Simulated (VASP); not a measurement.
Set up this calculation in VASP 6.6.1, as the native input.

```
Task                   : single point
Functional             : PBE
Potentials or basis    : VASP PAW PBE potentials, release 64 (Fe)
Cutoff                 : 600 eV
k mesh                 : 13 × 13 × 7
Occupations            : fermi-dirac, width 0.05 eV
Spin                   : no spin polarisation
Dipole correction      : no
Further INCAR settings : ALGO = Normal; EDIFF = 1e-06; NBANDS = 15; ISYM = 0
```

The structure of Fe lies in POSCAR:

```
Fe
1.0
    0.0000000000      1.7695000000      1.7695000000
    1.7695000000      0.0000000000      1.7695000000
    3.5390000000      3.5390000000      0.0000000000
Fe
2
Direct
    0.0000000000      0.0000000000      0.0000000000
    0.0000000000      0.0000000000      0.5000000000
```

This isn't the form of Fe at room conditions, which is bcc.

The input as run:

INCAR

```
PREC     = Accurate       # precision mode
ENCUT    = 600            # plane-wave cutoff, eV
EDIFF    = 1E-6           # SCF threshold, eV
ISMEAR   = -1             # smearing method
SIGMA    = 0.05           # smearing width, eV
LREAL    = F              # projectors in reciprocal space
LASPH    = T              # aspherical terms in the spheres
NELM     = 120            # most SCF steps
ALGO     = Normal         # electronic algorithm
ISIF     = 2              # what is computed and relaxed
LWAVE    = F              # write WAVECAR
LCHARG   = F              # write CHGCAR
GGA      = PE             # functional
ISYM     = 0            
NBANDS   = 15             # bands
GGA_COMPAT= F
```

KPOINTS

```
Automatic mesh
0
Gamma
  13 13 7
```

Potentials or basis: VASP PAW PBE potentials, release 64 (Fe).

Launch:

```bash
$ cat potpaw_PBE.64/Fe/POTCAR > POTCAR
$ mpirun -np 1 vasp_std > vasp.out
```

It gave:

The pressure is -18.7 GPa. The band gap on the k mesh is zero (bands 8 and 9 overlap by 1.40 eV).

Caveat: the cell stands under tension; the run has no spin polarisation.

It took 4.5 min on 1 thread of Intel Xeon 8259CL, on a shared host, peak memory 0.32 GiB.
